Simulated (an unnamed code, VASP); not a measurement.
# Two plane-wave programs on B2AsH2

Contents of INCAR:

```
SYSTEM = B2AsH2
PREC     = Accurate       ! precision mode
ENCUT    = 600            ! plane-wave cutoff, eV
EDIFF    = 1E-7           ! SCF threshold, eV
ISMEAR   = 0              ! smearing method
SIGMA    = 0.1            ! smearing width, eV
LREAL    = .FALSE.        ! projectors in reciprocal space
LASPH    = .TRUE.         ! aspherical terms in the spheres
NELM     = 60             ! most SCF steps
ALGO     = Normal         ! electronic algorithm
ISIF     = 3              ! what is computed and relaxed
LWAVE    = .FALSE.        ! write WAVECAR
LCHARG   = .FALSE.        ! write CHGCAR
GGA      = PE             ! functional
IBRION   = 2              ! ionic algorithm
NSW      = 100            ! ionic steps
EDIFFG   = -0.01          ! ionic threshold
```

The input KPOINTS:

```
regular mesh
0
G
  18 18 4
  0 0 0
```

POSCAR

```
B2AsH2
1.0
    2.6471812177      0.0000000000      0.0000000000
   -1.3235906088      2.2925261829      0.0000000000
    0.0000000000      0.0000000000     10.4941597062
B H As
2 2 1
Direct
    0.6666666667      0.3333333333      0.4513765335
    0.3333333333      0.6666666667      0.5486234665
    0.6666666667      0.3333333333      0.3381782814
    0.3333333333      0.6666666667      0.6618217186
    0.0000000000      0.0000000000      0.0000000000
```

Input for the unnamed code:

```yaml
crystal:
  lattice:
    - [2.6471812177, 0.0, 0.0]
    - [-1.3235906088, 2.2925261829, 0.0]
    - [0.0, 0.0, 10.4941597062]
  atoms:
    - { symbol: B, position: [0.6666666667, 0.3333333333, 0.4513765335] }
    - { symbol: B, position: [0.3333333333, 0.6666666667, 0.5486234665] }
    - { symbol: H, position: [0.6666666667, 0.3333333333, 0.3381782814] }
    - { symbol: H, position: [0.3333333333, 0.6666666667, 0.6618217186] }
    - { symbol: As, position: [0.0, 0.0, 0.0] }
basis:
  ecutwfc: 420
kpoints:
  mp_grid: { grid: [18, 18, 4] }
hamiltonian:
  xc: pbe
scf:
  occupations: { method: gaussian, width: 0.1 }
output:
  forces: true
  stress: true
  eigenvalues: true
relax:
  adjacent_minimum: "off"
  f_tol: 0.01
  max_steps: 80
  cell: { stress_tol: 0.05 }
```

Change from the starting cell: species swapped into the CdCu2Se2 type (P-3m1, No. 164).

Alike in both runs: task relaxation of cell and atoms; functional PBE; k mesh 18 × 18 × 4; occupations gaussian, width 0.1 eV; no spin polarisation.

```csv
,VASP,unnamed code
version,VASP 6.6.1,unnamed code
potentials or method,"VASP PAW PBE potentials, release 64 (B, H, As)","scalar-relativistic, plane waves, PAW"
plane-wave cutoff (eV),600,420
valence electrons in the cell,13,23
```

```tsv
	VASP	unnamed code	unnamed code less VASP
gap on the k mesh at the Fermi level, each at its own relaxed structure (eV)	none	none	-
relaxed volume (Å³/atom)	12.74	12.74	0.000
relaxed length of the cell vector where the two differ most in proportion (Å)	2.647	2.647	0.0000
```

A gap of «none» marks a metal or a gap that the smearing closes. VASP's potentials hold 13 valence electrons a cell and the unnamed code's 23, so a difference there can come from the potentials and not from the codes.

Noted on VASP's run: the relaxation stopped at its first step, so nothing moved.

Cost of the runs:

|  | unnamed code | VASP |
| --- | --- | --- |
| wall time | 36 s | not given |
| run on | 1 thread | 1 core |
| processor | Intel Xeon at 2.5 GHz (Skylake/Cascade Lake) | Intel Xeon 8259CL |
| launch command | `dft run input.yaml --threads 1 --pin off --max-ram 2560MiB --backend cpu --events-out ev --progress --plain --runs-dir out` | `mpirun -np 1 vasp_std > vasp.out` |

Each time is that of a single run on a shared host, so it is rough. The unnamed code's time covers its whole relaxation, of 2 steps. The unnamed code was a development build.
